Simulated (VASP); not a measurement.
# EuSb (F-43m) in VASP: notebook

The runs below take EuSb through single point, with PBE.

Everything below comes from runs of VASP 6.6.1. Logs are shortened: lines on timing, memory, paths and dates and some standing lists are left out, and cuts for length are marked.

### 1 The cell of the first run

It takes space group F-43m (No. 216, cubic). Conventional cell: a = 6.832 Å, b = 6.832 Å, c = 6.832 Å, α = 90.00°, β = 90.00°, γ = 90.00°. Eu (site symmetry -43m) has 4 Sb at 2.96 Å within 3.9 Å. Within 3.9 Å of Sb (site symmetry -43m) lie 4 Eu at 2.96 Å.

### 2 Single point, PBE, collinear spin, ferromagnetic start

File INCAR:

```
SYSTEM = EuSb
  PREC = Accurate
  ENCUT = 520
  EDIFF = 1E-6
  ISMEAR = 0
  SIGMA = 0.05
  LREAL = .FALSE.
  LASPH = .TRUE.
  NELM = 150
  ALGO = Normal
  ISIF = 2
  LWAVE = .FALSE.
  LCHARG = .TRUE.
  ISPIN = 2
  MAGMOM = 6 0
  LORBIT = 11
  LMAXMIX = 6
  GGA = PE
  LELF = .TRUE.
  LVHAR = .TRUE.
  NBANDS = 22
```

File KPOINTS:

```
Automatic mesh
0
G
  6 6 6
  0 0 0
```

File POSCAR:

```
EuSb
1.0
    0.0000000000      3.4158120386      3.4158120386
    3.4158120386      0.0000000000      3.4158120386
    3.4158120386      3.4158120386      0.0000000000
Eu Sb
1 1
Direct
    0.0000000000      0.0000000000      0.0000000000
    0.2500000000      0.2500000000      0.2500000000
```

Potentials or basis: VASP PAW PBE potentials, release 64 (Eu, Sb).

Run with:

```console
cat potpaw_PBE.64/Eu/POTCAR potpaw_PBE.64/Sb/POTCAR > POTCAR
mpirun -np 1 vasp_std > vasp.out
```

OUTCAR:

```text
SYSTEM = EuSb
   PREC = Accurate
   ENCUT = 520
   EDIFF = 1E-6
   ISMEAR = 0
   LREAL = .FALSE.
   LASPH = .TRUE.
   NELM = 150
   ISIF = 2
   ISPIN = 2
   LORBIT = 11
   GGA = PE

 ion  position               nearest neighbor table
   1  0.000  0.000  0.000-   2 2.96   2 2.96   2 2.96   2 2.96
   2  0.250  0.250  0.250-   1 2.96   1 2.96   1 2.96   1 2.96

  LATTYP: Found a face centered cubic cell.
 ALAT       =     6.8316240772

  Lattice vectors:

 A1 = (   0.0000000000,   3.4158120386,   3.4158120386)
 A2 = (   3.4158120386,   0.0000000000,   3.4158120386)
 A3 = (   3.4158120386,   3.4158120386,   0.0000000000)

Analysis of symmetry for initial positions (statically):
=====================================================================
 Subroutine PRICEL returns:
 Original cell was already a primitive cell.

 Routine SETGRP: Setting up the symmetry group for a
 face centered cubic supercell.

 Subroutine GETGRP returns: Found 24 space group operations
 (whereof 24 operations were pure point group operations)
 out of a pool of 48 trial point group operations.

The static configuration has the point symmetry T_d .

Analysis of symmetry for dynamics (positions and initial velocities):
=====================================================================
 Subroutine PRICEL returns:
 Original cell was already a primitive cell.

 Routine SETGRP: Setting up the symmetry group for a
 face centered cubic supercell.

 Subroutine GETGRP returns: Found 24 space group operations
 (whereof 24 operations were pure point group operations)
 out of a pool of 48 trial point group operations.

The dynamic configuration has the point symmetry T_d .

Analysis of structural, dynamic, and magnetic symmetry:
=====================================================================
 Subroutine PRICEL returns:
 Original cell was already a primitive cell.

 Routine SETGRP: Setting up the symmetry group for a
 face centered cubic supercell.

 Subroutine GETGRP returns: Found 24 space group operations
 (whereof 24 operations were pure point group operations)
 out of a pool of 48 trial point group operations.

The overall configuration has the point symmetry T_d .

 Subroutine INISYM returns: Found 24 space group operations
 (whereof 24 operations are pure point group operations),
 and found     1 'primitive' translations

----------------------------------------------------------------------------------------

                                     Primitive cell

  volume of cell :      79.7098

  direct lattice vectors                    reciprocal lattice vectors
     0.000000000  3.415812039  3.415812039    -0.146378078  0.146378078  0.146378078
     3.415812039  0.000000000  3.415812039     0.146378078 -0.146378078  0.146378078
     3.415812039  3.415812039  0.000000000     0.146378078  0.146378078 -0.146378078

  length of vectors
     4.830687712  4.830687712  4.830687712     0.253534268  0.253534268  0.253534268

  position of ions in fractional coordinates (direct lattice)
     0.000000000  0.000000000  0.000000000
     0.250000000  0.250000000  0.250000000

  ion indices of the primitive-cell ions
   primitive index   ion index
                 1           1
                 2           2

----------------------------------------------------------------------------------------

 KPOINTS: Automatic mesh

Automatic generation of k-mesh.
 Grid dimensions read from file:
 generate k-points for:    6    6    6

 Generating k-lattice:

  Cartesian coordinates                     Fractional coordinates (reciprocal lattice)
    -0.024396346  0.024396346  0.024396346     0.166666667  0.000000000  0.000000000
     0.024396346 -0.024396346  0.024396346     0.000000000  0.166666667  0.000000000
     0.024396346  0.024396346 -0.024396346     0.000000000  0.000000000  0.166666667

  Length of vectors
     0.042255711  0.042255711  0.042255711

  Shift w.r.t. Gamma in fractional coordinates (k-lattice)
     0.000000000  0.000000000  0.000000000

 Subroutine IBZKPT returns following result:
 ===========================================

 Found     16 irreducible k-points:

 Following reciprocal coordinates:
            Coordinates               Weight
  0.000000  0.000000  0.000000      1.000000
  0.166667  0.000000  0.000000      8.000000
  0.333333  0.000000  0.000000      8.000000
  0.500000  0.000000  0.000000      4.000000
  0.166667  0.166667  0.000000      6.000000
  0.333333  0.166667  0.000000     24.000000
[... 8 lines left out ...]
 -0.333333  0.333333  0.166667     24.000000
 -0.333333  0.500000  0.166667     12.000000
   k-points           NKPTS =     16   k-points in BZ     NKDIM =     16   number of bands    NBANDS=     22
   number of dos      NEDOS =    301   number of ions     NIONS =      2
   total plane-waves  NPLWV =  46656
   dimension x,y,z NGX =    36 NGY =   36 NGZ =   36
   dimension x,y,z NGXF=    72 NGYF=   72 NGZF=   72
   ions per type =               1   1
   NGX,Y,Z   is equivalent  to a cutoff of  12.39, 12.39, 12.39 a.u.
   NGXF,Y,Z  is equivalent  to a cutoff of  24.78, 24.78, 24.78 a.u.
 SYSTEM =  EuSb
   PREC   = accura    normal or accurate (medium, high low for compatibility)
   ISTART =      0    job   : 0-new  1-cont  2-samecut
   ICHARG =      2    charge: 1-file 2-atom 10-const
   ISPIN  =      2    spin polarized calculation?
   LNONCOLLINEAR =      F non collinear calculations
   LSORBIT =      F    spin-orbit coupling
   LASPH  =      T    aspherical Exc in radial PAW
   ENCUT  =  520.0 eV  38.22 Ry    6.18 a.u.   8.98  8.98  8.98*2*pi/ulx,y,z
   NELM   =    150;   NELMIN=  2; NELMDL= -5     # of ELM steps
   EDIFF  = 0.1E-05   stopping-criterion for ELM
   LREAL  =      F    real-space projection
   EDIFFG = 0.1E-04   stopping-criterion for IOM
   NSW    =      0    number of steps for IOM
   IBRION =     -1    ionic relax: 0-MD 1-quasi-New 2-CG
   NFREE  =      0    steps in history (QN), initial steepest desc. (CG)
   ISIF   =      2    stress and relaxation
   ISYM   =      2    0-nonsym 1-usesym 2-fastsym
   POTIM  = 0.5000    time-step for ionic-motion
   TEBEG  =    0.0;   TEEND  =   0.0 temperature during run
   PSTRESS=    0.0 pullay stress
   NELECT =      22.0000    total number of electrons
   NUPDOWN=      -1.0000    fix difference up-down
   EMIN   =  10.00;   EMAX   =-10.00  energy-range for DOS
   EFERMI =   0.00;   METHOD = LEGACY
   ISMEAR =     0;   SIGMA  =   0.05  broadening in eV -4-tet -1-fermi 0-gaus
   EFERMI_NEDOS =   21; number of points for ismear=-14 and -15
   IALGO  =     38    algorithm
   IMIX   =      4    mixing-type and parameters
     AMIX     =   0.40;   BMIX     =  1.00
     AMIX_MAG =   1.60;   BMIX_MAG =  1.00
  volume/ion in A,a.u.               =      39.85       268.95
  Fermi-wavevector in a.u.,A,eV,Ry     =   1.065888  2.014237 15.457827  1.136118
  Thomas-Fermi vector in A             =   2.201455
   LORBIT       =     11    0 simple, 1 ext, 2 COOP (PROOUT), +10 PAW based schemes
   GGA     = PE    functional components
   LHFCALC =     F    Hartree Fock is set to
   AEXX    =    0.0000 exact exchange contribution
   IVDW    =     0    specifies the selected vdW correction
   LEPSILON=     F    determine dielectric tensor
   LRPA    =     F    only Hartree local field effects (RPA)
 spin polarized calculation
 Gauss-broadening in eV      SIGMA  =   0.05
  energy-cutoff  :      520.00
  volume of cell :       79.71
 maximum number of plane-waves:      2168
   NGX = 17   NGY = 17   NGZ = 17

 number of electron      22.0000000 magnetization       6.0489740

 Free energy of the ion-electron system (eV)
  ---------------------------------------------------
  ext. energy  EPLUGINS =         0.00000000
  ---------------------------------------------------
  free energy    TOTEN  =       -16.04093704 eV

  energy without entropy =      -16.03417561  energy(sigma->0) =      -16.03755633

 E-fermi :   2.1222     XC(G=0):  -8.3951

 val. band max:        2.1198124641   @ k =   0.5000   0.5000   0.0000
 cond. band min:       2.1328349525   @ k =   0.3333   0.1667   0.0000
 fundamental gap:      0.0130224885
 Fermi energy:         2.1221706324

 spin component 1

 k-point     1 :       0.0000    0.0000    0.0000
  band No.  band energies     occupation
      1     -38.9222      1.00000
      2     -17.5956      1.00000
      3     -17.5956      1.00000
      4     -17.5956      1.00000
      5      -6.0813      1.00000
      6       1.2477      1.00000
[... 14 lines left out ...]
     21       8.8495      0.00000
     22      10.5043      0.00000
[... 351 lines left out ...]
 k-point    16 :      -0.3333    0.5000    0.1667
  band No.  band energies     occupation
      1     -38.9189      1.00000
      2     -17.6788      1.00000
      3     -17.6328      1.00000
      4     -17.6250      1.00000
      5      -5.2151      1.00000
      6       0.4433      1.00000
[... 14 lines left out ...]
     21      10.3920      0.00000
     22      10.6100      0.00000
 Fermi energy:         2.1221706324

 spin component 2

 k-point     1 :       0.0000    0.0000    0.0000
  band No.  band energies     occupation
      1     -35.9787      1.00000
      2     -15.5137      1.00000
      3     -15.5137      1.00000
      4     -15.5137      1.00000
      5      -6.3020      1.00000
      6       1.3899      1.00000
[... 14 lines left out ...]
     21       9.1909      0.00000
     22      11.0432      0.00000
[... 352 lines left out ...]
  band No.  band energies     occupation
      1     -35.9738      1.00000
      2     -15.6480      1.00000
      3     -15.5691      1.00000
      4     -15.5579      1.00000
      5      -5.4006      1.00000
      6       0.4353      1.00000
[... 14 lines left out ...]
     21      10.9896      0.00000
     22      11.0598      0.00000

------------------------ aborting loop because EDIFF is reached ----------------------------------------

  FORCE on cell =-STRESS in cart. coord.  units (eV):
  Direction    XX          YY          ZZ          XY          YZ          ZX
  --------------------------------------------------------------------------------------
  -------------------------------------------------------------------------------------
  Total        2.8875861      2.8875861      2.8875861     -0.0000000     -0.0000000      0.0000000
  in kB       58.0408327     58.0408327     58.0408327     -0.0000000     -0.0000000      0.0000000
  external PRESSURE =      58.0408327 kB  Pullay stress =       0.0000000 kB

 VOLUME and BASIS-vectors are now :
 -----------------------------------------------------------------------------
  energy-cutoff  :      520.00
  volume of cell :       79.71
      direct lattice vectors                 reciprocal lattice vectors
     0.000000000  3.415812039  3.415812039    -0.146378078  0.146378078  0.146378078
     3.415812039  0.000000000  3.415812039     0.146378078 -0.146378078  0.146378078
     3.415812039  3.415812039  0.000000000     0.146378078  0.146378078 -0.146378078

 POSITION                                       TOTAL-FORCE (eV/Angst)
 -----------------------------------------------------------------------------------
      0.00000      0.00000      0.00000         0.000000      0.000000      0.000000
      1.70791      1.70791      1.70791        -0.000000     -0.000000     -0.000000
 -----------------------------------------------------------------------------------
    total drift:                                0.000000      0.000000      0.000000

  FREE ENERGIE OF THE ION-ELECTRON SYSTEM (eV)
  ---------------------------------------------------
  free  energy   TOTEN  =       -16.0409370422 eV

  energy  without entropy=      -16.0341756130  energy(sigma->0) =      -16.03755633

 total charge

# of ion       s       p       d       f       tot
--------------------------------------------------
    1        2.063   5.725   0.451   6.482  14.720
    2        1.147   1.448   0.007   0.000   2.602
--------------------------------------------------
tot          3.209   7.173   0.458   6.482  17.322

 magnetization (x)

# of ion       s       p       d       f       tot
--------------------------------------------------
    1       -0.007  -0.127   0.031   6.434   6.331
    2       -0.007  -0.222   0.002   0.000  -0.227
--------------------------------------------------
tot         -0.014  -0.349   0.033   6.434   6.104
```

Wall time 1.9 min (1 thread of Intel Xeon Platinum 8259CL at 2.50GHz (Skylake/Cascade Lake), shared host); peak memory 0.27 GiB.

Results:

| Item | Value |
| --- | --- |
| Free energy | -16.0409 eV |
| Pressure | 5.8 GPa |
| Net moment | 6.05 μB per cell |
| Site moments | Eu +6.33; Sb -0.23 μB |
| Valence electrons inside the program's atomic spheres | Eu 14.72; Sb 2.60 |

Caveat: spin-orbit coupling is left out, which moves the levels of the heavy elements; a cell with one magnetic atom can't hold antiferromagnetic order, which such compounds often take; without U or exact exchange the f levels are misplaced, which can close gaps and shift moments and volumes. The state reached can hang on the start; a lower one may exist.

(Continued in part 2 of 3.)
